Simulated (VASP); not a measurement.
B2Br:

```xyz
3
Lattice="3.5301 0.0000 0.0000 -1.7651 3.0572 0.0000 0.0000 0.0000 3.8045" Properties=species:S:1:pos:R:3 pbc="T T T"
B    -0.0002    2.0382    1.9022
B     1.7649    1.0190    1.9022
Br    0.0000    0.0000    0.0000
```

Base run:

```yaml
Program: VASP 6.6.1
Functional: LDA
Potentials_or_basis: VASP PAW LDA potentials, release 64 (B, Br)
Cutoff: 500 eV
k_mesh: 6 × 6 × 5
Occupations: gaussian, width 0.02 eV
Spin: no spin polarisation
```

Its results: band gap on the k mesh zero (an odd number of electrons rules out a gap without spin polarisation); pressure -12.7 GPa.

**Question.** The run is repeated on the same cell with these changes: functional from LDA to PBE; potentials or basis from VASP PAW LDA potentials, release 64 (B, Br) to VASP PAW PBE potentials, release 64 (B, Br). What comes out?

**Answer.** Band gap on the k mesh zero (an odd number of electrons rules out a gap without spin polarisation); pressure -7.4 GPa.

Caveats: an odd number of electrons without spin polarisation forces a metal; a magnetic or distorted state may lie lower; the stress differs along the axes, from -24 to 10 GPa (at least some runs); the stress differs along the axes, from -19 to 16 GPa (at least some runs).

Wall time of the runs with 3 atoms in the input: LDA single point, 20 s; PBE single point, 22 s. They ran on one MPI rank of Intel Xeon 6975P-C (Granite Rapids). Launch command: `mpirun -np 1 vasp_std > vasp.out`. The times give a sense of scale, and aren't a controlled comparison. The hosts were shared with other jobs, which can slow a run.
